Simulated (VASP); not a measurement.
Wanted: the native input for a VASP 6.6.1 run.

```
Task                   : single point
Functional             : LDA
Potentials or basis    : VASP PAW LDA potentials, release 64 (Ti_sv)
Cutoff                 : 500 eV
k mesh                 : 6 × 6 × 6
Occupations            : gaussian, width 0.1 eV
Spin                   : no spin polarisation
Dipole correction      : no
Further INCAR settings : ALGO = Normal; EDIFF = 1e-06; NBANDS = 12
```

The structure of Ti lies in POSCAR:

```
Ti
1.0
    4.0060000000      0.0000000000      0.0000000000
    0.0000000000      4.0060000000      0.0000000000
    0.0000000000      0.0000000000      4.0060000000
Ti
1
Direct
    0.0000000000      0.0000000000      0.0000000000
```

This isn't the form of Ti at room conditions, which is hcp.

One way to write it, as run:

INCAR

```
PREC = Accurate
ENCUT = 500
EDIFF = 1E-6
ISMEAR = 0
SIGMA = 0.1
LREAL = F
LASPH = T
NELM = 120
ALGO = Normal
ISIF = 2
LWAVE = F
LCHARG = F
NBANDS = 12
GGA_COMPAT = F
```

KPOINTS

```
Automatic mesh
0
Gamma
  6 6 6
```

Potentials or basis: VASP PAW LDA potentials, release 64 (Ti_sv).

The run is started by

```console
$ cat potpaw_LDA.64/Ti_sv/POTCAR > POTCAR
$ mpirun -np 1 vasp_std > vasp.out
```

Results of the run:

```yaml
Pressure: -8.5 GPa
Band_gap_on_the_k_mesh: zero (bands 6 and 7 overlap by 0.34 eV)
```

Caveat: the cell stands under tension.

It took 14 s on 1 thread of Intel(R) Xeon(R) Processor (Emerald Rapids), with other jobs on the host, peak memory 0.15 GiB.
